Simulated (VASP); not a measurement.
P: single point with PBEsol

Crystal: P.

```
P
1.0
     3.23419    0.00000    0.00000
    -1.61709    2.80089    0.00000
     0.00000    0.00000    3.19804
P
2
Direct
  0.33333 0.66667 0.25000
  0.66667 0.33333 0.75000
```

This isn't the form of P at room conditions, which is orthorhombic.

- Program: VASP 6.6.1
- Task: single point
- Functional: PBEsol
- Potentials or basis: VASP PAW PBE potentials, release 64 (P)
- Cutoff: 500 eV
- k mesh: 13 × 13 × 7
- Occupations: fermi-dirac, width 0.1 eV
- Spin: no spin polarisation
- Dipole correction: no
- Further INCAR settings: ALGO = Normal; EDIFF = 1e-06; NBANDS = 12

```
Pressure               : 0.1 GPa
Band gap on the k mesh : zero (bands 5 and 6 overlap by 4.94 eV)
```

Levels at points of the mesh, in eV from the Fermi level:
| k point | band 1 | band 2 | band 3 | band 4 | band 5 | band 6 | band 7 | band 8 | band 9 | band 10 |
| --- | --- | --- | --- | --- | --- | --- | --- | --- | --- | --- |
| (0.00, 0.00, 0.00) | -16.72 | -4.25 | -3.20 | -1.72 | -1.72 | 2.26 | 2.26 | 2.61 | 8.49 | 8.63 |

Wall time 11 s on 1 thread of Intel(R) Xeon(R) Processor (Emerald Rapids), with other jobs on the host, peak memory 0.14 GiB.

Caveat: the PAW data sets were made with another functional, which shifts forces and pressure a little.
